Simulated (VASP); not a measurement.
Write the native input for VASP 6.6.1 that does the following.

```
Task                   : single point
Functional             : PBE
Potentials or basis    : VASP PAW PBE potentials, release 64 (Te, Pb_d)
Cutoff                 : 500 eV
k mesh                 : 6 × 6 × 6
Occupations            : gaussian, width 0.01 eV
Spin                   : no spin polarisation
Dipole correction      : no
Further INCAR settings : ALGO = Normal; EDIFF = 1e-06; NBANDS = 17
```

The structure of TePb lies in POSCAR:

```
TePb
1.0
    0.0000000000      3.2678555452      3.2678555452
    3.2678555452      0.0000000000      3.2678555452
    3.2678555452      3.2678555452      0.0000000000
Te Pb
1 1
Direct
    0.5000000000      0.5000000000      0.5000000000
    0.0000000000      0.0000000000      0.0000000000
```

These files were run (other wordings do the same):

INCAR

```
PREC     = Accurate       # precision mode
ENCUT    = 500            # plane-wave cutoff, eV
EDIFF    = 1E-6           # SCF threshold, eV
ISMEAR   = 0              # smearing method
SIGMA    = 0.01           # smearing width, eV
LREAL    = F              # projectors in reciprocal space
LASPH    = T              # aspherical terms in the spheres
NELM     = 120            # most SCF steps
ALGO     = Normal         # electronic algorithm
ISIF     = 2              # what is computed and relaxed
LWAVE    = F              # write WAVECAR
LCHARG   = F              # write CHGCAR
GGA      = PE             # functional
NBANDS   = 17             # bands
GGA_COMPAT= F
```

KPOINTS

```
regular mesh
0
Gamma
  6 6 6
```

Potentials or basis: VASP PAW PBE potentials, release 64 (Te, Pb_d).

The run is started by

```console
$ cat potpaw_PBE.64/Te/POTCAR potpaw_PBE.64/Pb_d/POTCAR > POTCAR
$ mpirun -np 1 vasp_std > vasp.out
```

It gave:

The pressure is 0.6 GPa and the band gap on the k mesh is 0.80 eV.

Caveat: spin-orbit coupling is left out, which moves the levels of the heavy elements.

Run time: 35 s on 1 thread of Intel Xeon 8259CL (shared host), peak memory 0.2 GiB.
